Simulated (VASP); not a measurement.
Input of a VASP 6.6.1 run:

INCAR

```
ALGO = Normal
EDIFF = 1E-6
ENCUT = 500
GGA = PE
GGA_COMPAT = False
ISIF = 2
ISMEAR = 1
LASPH = True
LCHARG = False
LREAL = False
LWAVE = False
NBANDS = 19
NELM = 120
PREC = Accurate
SIGMA = 0.01
```

File KPOINTS:

```
k-points
0
Gamma
  6 6 4
```

Contents of POSCAR:

```
ZrS2
1.0
    3.6913830000      0.0000000000      0.0000000000
   -1.8456910000      3.1968310000      0.0000000000
    0.0000000000      0.0000000000      6.0410770000
Zr S
1 2
Direct
    0.0000000000      0.0000000000      0.0000000000
    0.6666666667      0.3333333333      0.7620900000
    0.3333333333      0.6666666667      0.2379100000
```

Potentials or basis: VASP PAW PBE potentials, release 64 (Zr_sv, S).

Run with:

```bash
$ cat potpaw_PBE.64/Zr_sv/POTCAR potpaw_PBE.64/S/POTCAR > POTCAR
$ mpirun -np 1 vasp_std > vasp.out
```

Task: Predict the band gap on the k mesh.

Result: 1.07 eV (least direct gap 1.64 eV).

Task: Estimate the largest force.

Result: 0.045 eV/Å.

Task: Predict the pressure.

Result: 0.5 GPa.

Forces in eV/Å, atoms in the order of the input:
```
Zr   0.000  0.000  0.000
S    0.000  0.000 -0.045
S    0.000  0.000  0.045
```

Caveat: this functional lacks dispersion, which binds layers or chains, so the pressure and a relaxed spacing across them are unreliable. A k mesh can miss the band edges.

Timing: the PBE single point behind this (3 atoms in its input) took 31 s on one MPI rank of Intel Xeon 8259CL. The host was shared with other jobs.
